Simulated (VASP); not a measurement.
Wanted: the native input for a VASP 6.6.1 run.

```yaml
Task: single point
Functional: RPBE
Potentials_or_basis: VASP PAW PBE potentials, release 64 (N)
Cutoff: 520 eV
k_mesh: 1 × 1 × 1
Occupations: fermi-dirac, width 0.01 eV
Spin: collinear spin, ferromagnetic start
Starting_moments: "[3.0] μB"
Dipole_correction: no
Further_INCAR_settings: ALGO = Normal; EDIFF = 1e-06; NBANDS = 12; ISYM = 0
```

The structure of N lies in POSCAR:

```
N
1.0
   14.0000000000      0.0000000000      0.0000000000
    0.0000000000     14.4000000000      0.0000000000
    0.0000000000      0.0000000000     14.8000000000
N
1
Direct
    0.5000000000      0.5000000000      0.5000000000
```

These files were run (other wordings do the same):

INCAR

```
SYSTEM = N
PREC     = Accurate       ! precision mode
ENCUT    = 520            ! plane-wave cutoff, eV
EDIFF    = 1E-6           ! SCF threshold, eV
ISMEAR   = -1             ! smearing method
SIGMA    = 0.01           ! smearing width, eV
LREAL    = .False.        ! projectors in reciprocal space
LASPH    = .True.         ! aspherical terms in the spheres
NELM     = 200            ! most SCF steps
ALGO     = Normal         ! electronic algorithm
ISIF     = 2              ! what is computed and relaxed
LWAVE    = .False.        ! write WAVECAR
LCHARG   = .False.        ! write CHGCAR
ISPIN    = 2              ! spin polarisation
MAGMOM   = 3              ! initial moments
LORBIT   = 11             ! projections on sites
GGA      = RP             ! functional
ISYM     = 0            
NBANDS   = 12             ! bands
GGA_COMPAT= .False.
```

KPOINTS

```
regular mesh
0
Gamma
  1 1 1
  0 0 0
```

Potentials or basis: VASP PAW PBE potentials, release 64 (N).

Run with:

```console
$ cat potpaw_PBE.64/N/POTCAR > POTCAR
$ mpirun -np 1 vasp_gam > vasp.out
```

Results of the run:

```json
{
 "Pressure": "0.0 GPa",
 "Band gap on the k mesh": "4.19 eV",
 "Net moment": "3.00 μB per cell",
 "Site moments": "N +1.95 μB",
 "Valence electrons inside the program's atomic spheres": "N 3.28"
}
```

Caveat: the PAW data sets were made with another functional, which shifts forces and pressure a little.

Wall time 6.3 min on 1 thread of Intel(R) Xeon(R) Processor (Emerald Rapids), on a shared host, peak memory 2.7 GiB.
